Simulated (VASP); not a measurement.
Here is a VASP 6.6.1 calculation.

INCAR

```
SYSTEM = NaZr3
  PREC = Accurate
  ENCUT = 520
  EDIFF = 1E-7
  ISMEAR = 0
  SIGMA = 0.1
  LREAL = .FALSE.
  LASPH = .TRUE.
  NELM = 60
  ALGO = Fast
  ISIF = 2
  LWAVE = .FALSE.
  LCHARG = .FALSE.
  GGA = PE
  NBANDS = 30
```

File KPOINTS:

```
regular mesh
0
G
  14 14 14
  0 0 0
```

File POSCAR:

```
NaZr3
1.0
   -2.2605618871      2.2605618871      4.5736378749
    2.2605618871     -2.2605618871      4.5736378749
    2.2605618871      2.2605618871     -4.5736378749
Na Zr
1 3
Direct
    0.0000000000      0.0000000000      0.0000000000
    0.5000000000      0.5000000000      0.0000000000
    0.2500000000      0.7500000000      0.5000000000
    0.7500000000      0.2500000000      0.5000000000
```

Potentials or basis: VASP PAW PBE potentials, release 64 (Na_pv, Zr_sv).

The run is started by

```sh
$ cat potpaw_PBE.64/Na_pv/POTCAR potpaw_PBE.64/Zr_sv/POTCAR > POTCAR
$ mpirun -np 1 vasp_std > vasp.out
```

(1) Predict the pressure.

(2) Estimate the band gap on the k mesh.

Results:

(1) 0.0 GPa.

(2) zero (an odd number of electrons rules out a gap without spin polarisation).

Time and hardware: the PBE single point behind this (4 atoms in its input) took 34 min of wall time on one MPI rank of Intel Xeon 6975P-C (Granite Rapids). The host was shared with other jobs, which can slow a run.
